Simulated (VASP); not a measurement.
# WO (Pm-3m) in VASP: further runs

WO is run at these levels: PBE+U; tasks: single point.

Program: VASP 6.6.1. These are calculated values, not measurements. Logs are shortened: lines on timing, memory, paths and dates and some standing lists are left out, and cuts for length are marked.

**1. The cell of the first run**

Symmetry: Pm-3m, No. 221, cubic system. Conventional cell: a = 2.928 Å, b = 2.928 Å, c = 2.928 Å, α = 90.00°, β = 90.00°, γ = 90.00°. Within 3.3 Å of W (site symmetry m-3m) lie 8 O at 2.54 Å and 6 W at 2.93 Å. Within 3.3 Å of O (site symmetry m-3m) lie 8 W at 2.54 Å and 6 O at 2.93 Å.

**2. Single point, PBE+U**

Contents of INCAR:

```
SYSTEM = WO
PREC = Accurate
ENCUT = 520
EDIFF = 1E-7
ISMEAR = 0
SIGMA = 0.1
LREAL = .False.
LASPH = .True.
NELM = 150
ALGO = Normal
ISIF = 2
LWAVE = .False.
LCHARG = .False.
LMAXMIX = 4
LDAU = .True.
LDAUTYPE = 2
LDAUL = 2 -1
LDAUU = 6.2 0
LDAUJ = 0 0
LDAUPRINT = 1
GGA = PE
NBANDS = 17
```

Contents of KPOINTS:

```
Automatic mesh
0
Gamma
  14 14 14
  0 0 0
```

Contents of POSCAR:

```
WO
1.0
    2.9278987875      0.0000000000      0.0000000000
    0.0000000000      2.9278987875      0.0000000000
    0.0000000000      0.0000000000      2.9278987875
W O
1 1
Direct
    0.0000000000      0.0000000000      0.0000000000
    0.5000000000      0.5000000000      0.5000000000
```

Potentials or basis: VASP PAW PBE potentials, release 64 (W_sv, O).

The run is started by

```bash
$ cat potpaw_PBE.64/W_sv/POTCAR potpaw_PBE.64/O/POTCAR > POTCAR
$ mpirun -np 1 vasp_std > vasp.out
```

OUTCAR:

```text
SYSTEM = WO
   PREC = Accurate
   ENCUT = 520
   EDIFF = 1E-7
   ISMEAR = 0
   LREAL = .False.
   LASPH = .True.
   NELM = 150
   ISIF = 2
   GGA = PE

 ion  position               nearest neighbor table
   1  0.000  0.000  0.000-   2 2.54   2 2.54   2 2.54   2 2.54   2 2.54   2 2.54   2 2.54   2 2.54

   2  0.500  0.500  0.500-   1 2.54   1 2.54   1 2.54   1 2.54   1 2.54   1 2.54   1 2.54   1 2.54

  LATTYP: Found a simple cubic cell.
 ALAT       =     2.9278987875

  Lattice vectors:

 A1 = (   2.9278987875,   0.0000000000,   0.0000000000)
 A2 = (   0.0000000000,   2.9278987875,   0.0000000000)
 A3 = (   0.0000000000,   0.0000000000,   2.9278987875)

Analysis of symmetry for initial positions (statically):
=====================================================================
 Subroutine PRICEL returns:
 Original cell was already a primitive cell.

 Routine SETGRP: Setting up the symmetry group for a
 simple cubic supercell.

 Subroutine GETGRP returns: Found 48 space group operations
 (whereof 48 operations were pure point group operations)
 out of a pool of 48 trial point group operations.

The static configuration has the point symmetry O_h .

Analysis of symmetry for dynamics (positions and initial velocities):
=====================================================================
 Subroutine PRICEL returns:
 Original cell was already a primitive cell.

 Routine SETGRP: Setting up the symmetry group for a
 simple cubic supercell.

 Subroutine GETGRP returns: Found 48 space group operations
 (whereof 48 operations were pure point group operations)
 out of a pool of 48 trial point group operations.

The dynamic configuration has the point symmetry O_h .

 Subroutine INISYM returns: Found 48 space group operations
 (whereof 48 operations are pure point group operations),
 and found     1 'primitive' translations

----------------------------------------------------------------------------------------

                                     Primitive cell

  volume of cell :      25.0997

  direct lattice vectors                    reciprocal lattice vectors
     2.927898788  0.000000000  0.000000000     0.341541861  0.000000000  0.000000000
     0.000000000  2.927898788  0.000000000     0.000000000  0.341541861  0.000000000
     0.000000000  0.000000000  2.927898788     0.000000000  0.000000000  0.341541861

  length of vectors
     2.927898788  2.927898788  2.927898788     0.341541861  0.341541861  0.341541861

  position of ions in fractional coordinates (direct lattice)
     0.000000000  0.000000000  0.000000000
     0.500000000  0.500000000  0.500000000

  ion indices of the primitive-cell ions
   primitive index   ion index
                 1           1
                 2           2

----------------------------------------------------------------------------------------

 KPOINTS: Automatic mesh

Automatic generation of k-mesh.
 Grid dimensions read from file:
 generate k-points for:   14   14   14

 Generating k-lattice:

  Cartesian coordinates                     Fractional coordinates (reciprocal lattice)
     0.024395847  0.000000000  0.000000000     0.071428571  0.000000000  0.000000000
     0.000000000  0.024395847  0.000000000     0.000000000  0.071428571  0.000000000
     0.000000000  0.000000000  0.024395847     0.000000000  0.000000000  0.071428571

  Length of vectors
     0.024395847  0.024395847  0.024395847

  Shift w.r.t. Gamma in fractional coordinates (k-lattice)
     0.000000000  0.000000000  0.000000000

 Subroutine IBZKPT returns following result:
 ===========================================

 Found    120 irreducible k-points:

 Following reciprocal coordinates:
            Coordinates               Weight
  0.000000  0.000000  0.000000      1.000000
  0.071429  0.000000  0.000000      6.000000
  0.142857  0.000000  0.000000      6.000000
  0.214286  0.000000  0.000000      6.000000
  0.285714  0.000000  0.000000      6.000000
  0.357143  0.000000  0.000000      6.000000
[... 16 lines left out ...]
  0.285714  0.214286  0.000000     24.000000
  0.357143  0.214286  0.000000     24.000000
 [... further k-points ...]
   k-points           NKPTS =    120   k-points in BZ     NKDIM =    120   number of bands    NBANDS=     17
   number of dos      NEDOS =    301   number of ions     NIONS =      2
   total plane-waves  NPLWV =  13824
   dimension x,y,z NGX =    24 NGY =   24 NGZ =   24
   dimension x,y,z NGXF=    48 NGYF=   48 NGZF=   48
   ions per type =               1   1
   NGX,Y,Z   is equivalent  to a cutoff of  13.63, 13.63, 13.63 a.u.
   NGXF,Y,Z  is equivalent  to a cutoff of  27.25, 27.25, 27.25 a.u.
 SYSTEM =  WO
   PREC   = accura    normal or accurate (medium, high low for compatibility)
   ISTART =      0    job   : 0-new  1-cont  2-samecut
   ICHARG =      2    charge: 1-file 2-atom 10-const
   ISPIN  =      1    spin polarized calculation?
   LNONCOLLINEAR =      F non collinear calculations
   LSORBIT =      F    spin-orbit coupling
   LASPH  =      T    aspherical Exc in radial PAW
   ENCUT  =  520.0 eV  38.22 Ry    6.18 a.u.   5.44  5.44  5.44*2*pi/ulx,y,z
   NELM   =    150;   NELMIN=  2; NELMDL= -5     # of ELM steps
   EDIFF  = 0.1E-06   stopping-criterion for ELM
   LREAL  =      F    real-space projection
   EDIFFG = 0.1E-05   stopping-criterion for IOM
   NSW    =      0    number of steps for IOM
   IBRION =     -1    ionic relax: 0-MD 1-quasi-New 2-CG
   NFREE  =      0    steps in history (QN), initial steepest desc. (CG)
   ISIF   =      2    stress and relaxation
   ISYM   =      2    0-nonsym 1-usesym 2-fastsym
   POTIM  = 0.5000    time-step for ionic-motion
   TEBEG  =    0.0;   TEEND  =   0.0 temperature during run
   PSTRESS=    0.0 pullay stress
   NELECT =      20.0000    total number of electrons
   NUPDOWN=      -1.0000    fix difference up-down
   EMIN   =  10.00;   EMAX   =-10.00  energy-range for DOS
   EFERMI =   0.00;   METHOD = LEGACY
   ISMEAR =     0;   SIGMA  =   0.10  broadening in eV -4-tet -1-fermi 0-gaus
   EFERMI_NEDOS =   21; number of points for ismear=-14 and -15
   IALGO  =     38    algorithm
   IMIX   =      4    mixing-type and parameters
     AMIX     =   0.40;   BMIX     =  1.00
     AMIX_MAG =   1.60;   BMIX_MAG =  1.00
  volume/ion in A,a.u.               =      12.55        84.69
  Fermi-wavevector in a.u.,A,eV,Ry     =   1.517733  2.868100 31.341212  2.303514
  Thomas-Fermi vector in A             =   2.626949
   LORBIT       =      0    0 simple, 1 ext, 2 COOP (PROOUT), +10 PAW based schemes
 LDA+U is selected, type is set to LDAUTYPE =  2
   angular momentum for each species LDAUL =     2   -1
   U (eV)           for each species LDAUU =   6.2  0.0
   J (eV)           for each species LDAUJ =   0.0  0.0
   GGA     = PE    functional components
   LHFCALC =     F    Hartree Fock is set to
   AEXX    =    0.0000 exact exchange contribution
   IVDW    =     0    specifies the selected vdW correction
   LEPSILON=     F    determine dielectric tensor
   LRPA    =     F    only Hartree local field effects (RPA)
 non-spin polarized calculation
 Gauss-broadening in eV      SIGMA  =   0.10
  energy-cutoff  :      520.00
  volume of cell :       25.10
 maximum number of plane-waves:       695
 NGX is ok and might be reduce to    24

atom =   1  type =  1  l = 2

 onsite density matrix

spin component  1

  0.1144 -0.0000 -0.0000 -0.0000 -0.0000
 -0.0000  0.1144  0.0000 -0.0000 -0.0000
 -0.0000  0.0000  0.6117  0.0000 -0.0000
 -0.0000 -0.0000  0.0000  0.1144  0.0000
 -0.0000 -0.0000 -0.0000  0.0000  0.6117

spin component  2

  0.1144 -0.0000 -0.0000 -0.0000 -0.0000
 -0.0000  0.1144  0.0000 -0.0000 -0.0000
 -0.0000  0.0000  0.6117  0.0000 -0.0000
 -0.0000 -0.0000  0.0000  0.1144  0.0000
 -0.0000 -0.0000 -0.0000  0.0000  0.6117

 occupancies and eigenvectors

  o =  0.1144  v =  1.0000  0.0000  0.0000  0.0000  0.0000  0.0000  0.0000  0.0000  0.0000  0.0000      0.0000  0.0000  0.0000  0.0000  0.0000  0.0000  0.0000  0.0000  0.0000  0.0000
  o =  0.1144  v =  0.0000  0.0000  0.0000  0.0000  0.0000  1.0000  0.0000  0.0000  0.0000  0.0000      0.0000  0.0000  0.0000  0.0000  0.0000  0.0000  0.0000  0.0000  0.0000  0.0000
  o =  0.1144  v =  0.0000  0.0864 -0.0000  0.9963 -0.0000  0.0000  0.0000  0.0000  0.0000  0.0000      0.0000  0.0000  0.0000  0.0000  0.0000  0.0000  0.0000  0.0000  0.0000  0.0000
  o =  0.1144  v =  0.0000  0.0000  0.0000  0.0000  0.0000  0.0000  0.0864 -0.0000  0.9963 -0.0000      0.0000  0.0000  0.0000  0.0000  0.0000  0.0000  0.0000  0.0000  0.0000  0.0000
  o =  0.1144  v =  0.0000 -0.9963  0.0000  0.0864  0.0000  0.0000  0.0000  0.0000  0.0000  0.0000      0.0000  0.0000  0.0000  0.0000  0.0000  0.0000  0.0000  0.0000  0.0000  0.0000
  o =  0.1144  v =  0.0000  0.0000  0.0000  0.0000  0.0000  0.0000 -0.9963  0.0000  0.0864  0.0000      0.0000  0.0000  0.0000  0.0000  0.0000  0.0000  0.0000  0.0000  0.0000  0.0000
  o =  0.6117  v =  0.0000  0.0000  0.0000  0.0000  0.0000  0.0000 -0.0000 -0.9977 -0.0000 -0.0682      0.0000  0.0000  0.0000  0.0000  0.0000  0.0000  0.0000  0.0000  0.0000  0.0000
  o =  0.6117  v =  0.0000 -0.0000 -0.9977 -0.0000 -0.0682  0.0000  0.0000  0.0000  0.0000  0.0000      0.0000  0.0000  0.0000  0.0000  0.0000  0.0000  0.0000  0.0000  0.0000  0.0000
  o =  0.6117  v =  0.0000  0.0000  0.0000  0.0000  0.0000  0.0000  0.0000 -0.0682 -0.0000  0.9977      0.0000  0.0000  0.0000  0.0000  0.0000  0.0000  0.0000  0.0000  0.0000  0.0000
  o =  0.6117  v =  0.0000  0.0000 -0.0682 -0.0000  0.9977  0.0000  0.0000  0.0000  0.0000  0.0000      0.0000  0.0000  0.0000  0.0000  0.0000  0.0000  0.0000  0.0000  0.0000  0.0000

 number of electron      19.9999997 magnetization

 Free energy of the ion-electron system (eV)
  ---------------------------------------------------
  ext. energy  EPLUGINS =         0.00000000
  ---------------------------------------------------
  free energy    TOTEN  =       -10.90516431 eV

  energy without entropy =      -10.89593952  energy(sigma->0) =      -10.90055192

 E-fermi :  10.1482     XC(G=0): -12.7043

 val. band max:       10.1447785900   @ k =   0.5000   0.2857   0.0714
 cond. band min:      10.1532982036   @ k =   0.2857   0.0714   0.0000
 fundamental gap:      0.0085196137
 Fermi energy:        10.1481583099

 k-point     1 :       0.0000    0.0000    0.0000
  band No.  band energies     occupation
      1     -66.1589      2.00000
      2     -30.0555      2.00000
      3     -30.0555      2.00000
      4     -30.0555      2.00000
      5     -10.7130      2.00000
      6       4.6364      2.00000
[... 9 lines left out ...]
     16      25.5866      0.00000
     17      25.7699      0.00000

 k-point     2 :       0.0714    0.0000    0.0000
  band No.  band energies     occupation
      1     -66.1577      2.00000
      2     -30.0798      2.00000
      3     -30.0535      2.00000
      4     -30.0534      2.00000
      5     -10.6713      2.00000
      6       4.3216      2.00000
[... 9 lines left out ...]
     16      24.9340      0.00000
     17      25.7175      0.00000

 k-point     3 :       0.1429    0.0000    0.0000
  band No.  band energies     occupation
      1     -66.1543      2.00000
      2     -30.1474      2.00000
      3     -30.0477      2.00000
      4     -30.0477      2.00000
      5     -10.5524      2.00000
      6       3.4542      2.00000
[... 9 lines left out ...]
     16      23.6599      0.00000
     17      25.4979      0.00000

 k-point     4 :       0.2143    0.0000    0.0000
  band No.  band energies     occupation
      1     -66.1494      2.00000
      2     -30.2438      2.00000
      3     -30.0394      2.00000
      4     -30.0394      2.00000
      5     -10.3758      2.00000
      6       2.5188      2.00000
[... 9 lines left out ...]
     16      22.3609      0.00000
     17      25.0776      0.00000
[... 343 lines left out ...]
      1     -66.1400      2.00000
      2     -30.2307      2.00000
      3     -30.2169      2.00000
      4     -30.0238      2.00000
      5     -10.1374      2.00000
      6       2.5851      2.00000
[... 9 lines left out ...]
     16      22.4256      0.00000
     17      23.2104      0.00000

 k-point    23 :       0.2857    0.2143    0.0000
  band No.  band energies     occupation
      1     -66.1346      2.00000
      2     -30.3275      2.00000
      3     -30.2119      2.00000
      4     -30.0148      2.00000
      5      -9.9967      2.00000
      6       2.1858      2.00000
[... 9 lines left out ...]
     16      22.3190      0.00000
     17      22.9287      0.00000

 k-point    24 :       0.3571    0.2143    0.0000
  band No.  band energies     occupation
      1     -66.1297      2.00000
      2     -30.4189      2.00000
      3     -30.2018      2.00000
      4     -30.0067      2.00000
      5      -9.8665      2.00000
      6       1.7465      2.00000
[... 9 lines left out ...]
     16      22.3647      0.00000
     17      22.4357      0.00000

 [... further k-points ...]

------------------------ aborting loop because EDIFF is reached ----------------------------------------

  FORCE on cell =-STRESS in cart. coord.  units (eV):
  Direction    XX          YY          ZZ          XY          YZ          ZX
  --------------------------------------------------------------------------------------
  -------------------------------------------------------------------------------------
  Total       -1.2776337     -1.2776337     -1.2776337     -0.0000000     -0.0000000      0.0000000
  in kB      -81.5546558    -81.5546558    -81.5546558     -0.0000000     -0.0000000      0.0000000
  external PRESSURE =     -81.5546558 kB  Pullay stress =       0.0000000 kB

 VOLUME and BASIS-vectors are now :
 -----------------------------------------------------------------------------
  energy-cutoff  :      520.00
  volume of cell :       25.10
      direct lattice vectors                 reciprocal lattice vectors
     2.927898788  0.000000000  0.000000000     0.341541861  0.000000000  0.000000000
     0.000000000  2.927898788  0.000000000     0.000000000  0.341541861  0.000000000
     0.000000000  0.000000000  2.927898788     0.000000000  0.000000000  0.341541861

 POSITION                                       TOTAL-FORCE (eV/Angst)
 -----------------------------------------------------------------------------------
      0.00000      0.00000      0.00000         0.000000      0.000000      0.000000
      1.46395      1.46395      1.46395         0.000000      0.000000      0.000000
 -----------------------------------------------------------------------------------
    total drift:                                0.000000      0.000000     -0.000000

  FREE ENERGIE OF THE ION-ELECTRON SYSTEM (eV)
  ---------------------------------------------------
  free  energy   TOTEN  =       -10.9051643144 eV

  energy  without entropy=      -10.8959395159  energy(sigma->0) =      -10.90055192
```

Run time: 58 s. Hardware: 1 thread of Intel Xeon Platinum 8259CL at 2.50GHz (Skylake/Cascade Lake), shared host; peak memory 0.17 GiB.

Results:

```
Free energy            : -10.9052 eV
Pressure               : -8.2 GPa
Band gap on the k mesh : zero (bands 10 and 11 overlap by 5.72 eV)
```

Levels at points of the mesh, in eV from the Fermi level:
```
           k point  band 6  band 7  band 8  band 9  band 10  band 11  band 12  band 13  band 14  band 15
(0.00, 0.00, 0.00)   -5.51   -5.51   -4.60   -4.60    -4.60    -3.50     3.09     3.09     3.09    15.44
(0.50, 0.00, 0.00)   -9.69   -5.15   -5.15   -4.81    -0.13     2.89     2.89     3.35     3.44     5.66
(0.50, 0.50, 0.00)   -6.81   -6.81   -4.85   -4.12    -0.93     0.93     0.93     2.06     6.28     7.77
(0.50, 0.50, 0.50)   -7.90   -7.90   -7.90    2.22     2.22     2.83     2.83     2.83     5.38     5.38
```

Eigenvalues of the final occupation matrices:
```
    site  spin  trace               eigenvalues
site 1 d     1   1.57  0.11 0.11 0.11 0.61 0.61
site 1 d     2   1.57  0.11 0.11 0.11 0.61 0.61
```

Caveat: the cell stands under tension; spin-orbit coupling is left out, which moves the levels of the heavy elements; U without spin polarisation on a metal has little footing.

**3. Single point, PBE+U**

This run uses another cell than the first one, of 14.81 Å³/atom.

Contents of INCAR:

```
PREC = Accurate ; ENCUT = 520
EDIFF = 1E-6 ; ISMEAR = 0
SIGMA = 0.1 ; LREAL = False
LASPH = True ; NELM = 150
ALGO = Normal ; ISIF = 2
LWAVE = False ; LCHARG = False
LMAXMIX = 4 ; LDAU = True
LDAUTYPE = 2 ; LDAUL = 2 -1
LDAUU = 6.2 0 ; LDAUJ = 0 0
LDAUPRINT = 1 ; GGA = PE
NBANDS = 17
```

Contents of KPOINTS:

```
Automatic mesh
0
Gamma
  14 14 14
```

Contents of POSCAR:

```
WO
1.0
    3.0939744924      0.0000000000      0.0000000000
    0.0000000000      3.0939744924      0.0000000000
    0.0000000000      0.0000000000      3.0939744924
W O
1 1
Direct
    0.0000000000      0.0000000000      0.0000000000
    0.5000000000      0.5000000000      0.5000000000
```

Potentials or basis: VASP PAW PBE potentials, release 64 (W_sv, O).

The run is started by

```bash
$ cat potpaw_PBE.64/W_sv/POTCAR potpaw_PBE.64/O/POTCAR > POTCAR
$ mpirun -np 1 vasp_std > vasp.out
```

Run time: 49 s. Hardware: 1 thread of Intel Xeon Platinum 8259CL at 2.50GHz (Skylake/Cascade Lake), shared host; peak memory 0.18 GiB.

It converged, with:

* Free energy: -10.3614 eV
* Pressure: -27.2 GPa
* Band gap on the k mesh: zero (bands 10 and 11 overlap by 4.88 eV)

Levels at points of the mesh, in eV from the Fermi level:
| k point | band 8 | band 9 | band 10 | band 11 | band 12 | band 13 |
| --- | --- | --- | --- | --- | --- | --- |
| (0.00, 0.00, 0.00) | -3.69 | -3.53 | -3.53 | -3.53 | 3.01 | 3.01 |
| (0.50, 0.00, 0.00) | -3.92 | -3.92 | -0.24 | 2.72 | 2.80 | 2.80 |
| (0.50, 0.50, 0.00) | -4.12 | -3.10 | -0.42 | 1.23 | 1.33 | 1.33 |
| (0.50, 0.50, 0.50) | -6.16 | 1.34 | 1.34 | 2.69 | 2.69 | 2.69 |

Eigenvalues of the final occupation matrices:
| site | spin | trace | eigenvalues |
| --- | --- | --- | --- |
| site 1 d | 1 | 1.51 | 0.08 0.08 0.08 0.63 0.63 |
| site 1 d | 2 | 1.51 | 0.08 0.08 0.08 0.63 0.63 |

Caveat: the cell stands under tension; spin-orbit coupling is left out, which moves the levels of the heavy elements; U without spin polarisation on a metal has little footing.

The gap in the log of VASP goes by the Fermi energy; the results here count the filled bands.